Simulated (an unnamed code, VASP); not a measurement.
## One calculation of TiO2, two programs

```
Ti O
1.0
     1.48620   -2.57418    0.00000
     1.48620   -0.85806   -4.86926
     9.66032    4.43331   -1.62309
Ti O
4 8
Cartesian
  8.4718 4.8912 0.0000
  2.5270 -0.2572 0.0000
  4.0132 2.3170 0.0000
  6.9856 2.3170 0.0000
  2.5270 -1.9733 -0.9678
  4.0132 0.6009 -0.9678
  6.9856 0.6009 -0.9678
  8.4718 3.1751 -0.9678
  2.5270 -1.9733 -3.9015
  4.0132 0.6009 -3.9015
  6.9856 0.6009 -3.9015
  8.4718 3.1751 -3.9015
```

Alike in both runs: task single point; functional PBE; dispersion D3(BJ); k mesh 9 × 6 × 3; occupations gaussian, width 0.05 eV; no spin polarisation.

|  | VASP | unnamed code |
| --- | --- | --- |
| version | VASP 6.6.1 | unnamed code |
| potentials or method | VASP PAW PBE potentials, release 64 (Ti_sv, O) | scalar-relativistic, plane waves, PAW |
| plane-wave cutoff (eV) | 600 | 520 |
| valence electrons in the cell | 96 | 96 |

|  | VASP | unnamed code | unnamed code less VASP |
| --- | --- | --- | --- |
| gap on the k mesh at the Fermi level (eV) | 2.41 | 2.47 | +0.056 |
| least direct gap on the mesh (eV) | 2.47 | 2.53 | +0.056 |
| pressure (GPa) | 13.4 | 11.9 | -1.48 |
| traceless stress, the component that is largest in VASP (GPa) | -15.63 | -14.39 | +1.242 |
| rms of the force components (eV/Å) | 5.399 | 4.792 | -0.6071 |

Atom by atom the forces differ by 0.615 eV/Å (rms over components).

Cost of the runs:

- unnamed code: 127 s of wall time on 2 threads of an Arm Neoverse N1, started by `dft run input.yaml --threads 2 --pin off --max-ram 4096MiB --backend cpu --events-out ev --progress --plain --runs-dir out`.

Each run was timed once on a host shared with other jobs, which can slow it. A run may also have computed things that aren't shown. The unnamed code was a development build. These times show the scale of the cost.
